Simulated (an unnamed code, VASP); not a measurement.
# Two plane-wave programs on Lu

Contents of INCAR:

```
SYSTEM = Lu
  PREC = Accurate
  ENCUT = 520
  EDIFF = 1E-7
  ISMEAR = -1
  SIGMA = 0.1
  LREAL = .False.
  LASPH = .True.
  NELM = 60
  ALGO = Normal
  ISIF = 2
  LWAVE = .False.
  LCHARG = .True.
  GGA = PE
  LELF = .True.
  LVHAR = .True.
  NBANDS = 18
```

KPOINTS

```
regular mesh
0
Gamma
  11 11 11
  0 0 0
```

Contents of POSCAR:

```
Lu
1.0
    3.1193301053      0.0000000000      0.0000000000
    0.0000000000      3.1193301053      0.0000000000
    0.0000000000      0.0000000000      3.1193301053
Lu
1
Direct
    0.0000000000      0.0000000000      0.0000000000
```

Input for the unnamed code:

```yaml
crystal:
  lattice:
    - [3.1193301053, 0.0, 0.0]
    - [0.0, 3.1193301053, 0.0]
    - [0.0, 0.0, 3.1193301053]
  atoms:
    - { symbol: Lu, position: [0.0, 0.0, 0.0] }
hamiltonian:
  xc: pbe
  pseudopotentials:
    kind: paw
    paw:
      Lu: "pseudopotentials/Lu.paw"
basis:
  ecutwfc: 420
  fft_grid_basis: typed
kpoints:
  mp_grid: { grid: [11, 11, 11], shift: [0, 0, 0] }
magnetization:
  spin_polarized: false
scf:
  occupations: { method: fermi_dirac, width: 0.1 }
  lower_state_search: "off"
output:
  stress: true
```

Alike in both runs: task single point; functional PBE; k mesh 11 × 11 × 11; occupations fermi-dirac, width 0.1 eV; no spin polarisation.

```csv
,VASP,unnamed code
version,VASP 6.6.1,unnamed code
potentials or method,"VASP PAW PBE potentials, release 64 (Lu)","plane waves (420 eV) with PAW, scalar-relativistic"
plane-wave cutoff (eV),520,420
valence electrons in the cell,25,25
```

VASP gave:

- pressure (GPa): 2.9

What did the unnamed code give for the same quantities?

Pressure (GPa): 2.7.

With one functional, cell and mesh, what is left measures potentials, basis and numerics.

Neither program's run includes spin-orbit coupling.

How long it took:

|  | unnamed code | VASP |
| --- | --- | --- |
| wall time | 3.2 s | not given |
| run on | 1 thread | 1 core |
| processor | Intel Xeon Platinum 8259CL (Skylake/Cascade Lake) | Intel Xeon Platinum 8259CL (Skylake/Cascade Lake) |
| launch command | `dft run input.yaml --threads 1 --pin off --max-ram 3584MiB --backend cpu --events-out ev --progress --plain --runs-dir out` | `mpirun -np 1 vasp_std > vasp.out` |

Each run was timed once on a shared host, so it is rough. A run may also have computed things that aren't shown. The unnamed code was a development build.
